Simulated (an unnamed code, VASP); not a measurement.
# Two plane-wave programs on Al2O3

```xyz
10
Lattice="2.3644 1.3651 4.2966 -2.3644 1.3651 4.2966 0.0000 -2.7302 4.2966" Properties=species:S:1:pos:R:3 pbc="T T T"
Al    0.0000    0.0000    4.5369
Al    0.0000    0.0000    1.9079
Al    0.0000    0.0000    8.3528
Al    0.0000    0.0000   10.9818
O    -0.9182    1.3651    7.5190
O    -0.7231   -1.4777    7.5190
O     1.6413    0.1126    7.5190
O     0.9182   -1.3651    5.3707
O     0.7231    1.4777    5.3707
O    -1.6413   -0.1126    5.3707
```

Alike in both runs: functional LDA; k mesh 6 × 6 × 6; occupations gaussian, width 0.02 eV; no spin polarisation.

The unnamed code relaxed the structure, and its values are those at the end. VASP's run is a single point on that final structure, the one shown.

|  | VASP | unnamed code |
| --- | --- | --- |
| version | VASP 6.6.1 | unnamed code |
| potentials or method | VASP PAW LDA potentials, release 64 (Al, O), cutoff 520 eV | scalar-relativistic, plane waves, PAW |
| valence electrons in the cell | 48 | 48 |

|  | VASP | unnamed code | unnamed code less VASP |
| --- | --- | --- | --- |
| gap on the k mesh at the Fermi level (eV) | 6.44 | 6.44 | -0.006 |
| least direct gap on the mesh (eV) | 6.44 | 6.44 | -0.006 |
| pressure (GPa) | 0.9 | 0.0 | -0.94 |

LDA's correlation is that of Perdew and Zunger in VASP and of Perdew and Wang (1992) in the unnamed code.

Cost of the runs:

|  | unnamed code | VASP |
| --- | --- | --- |
| wall time | 7 s | not given |
| run on | 8 threads | 1 core |
| processor | Intel Xeon Platinum 8259CL (Skylake/Cascade Lake) | Intel Xeon Platinum 8488C (Sapphire Rapids) |
| launch command | `dft run input.yaml --threads 8 --pin off --max-ram 22528MiB --backend cpu --events-out ev --progress --plain --runs-dir out` | `mpirun -np 1 vasp_std > vasp.out` |

Each time is that of a single run on a shared host, so it is rough. The unnamed code's time covers its whole relaxation, of 6 steps. The unnamed code was a development build. These times show the scale of the cost.
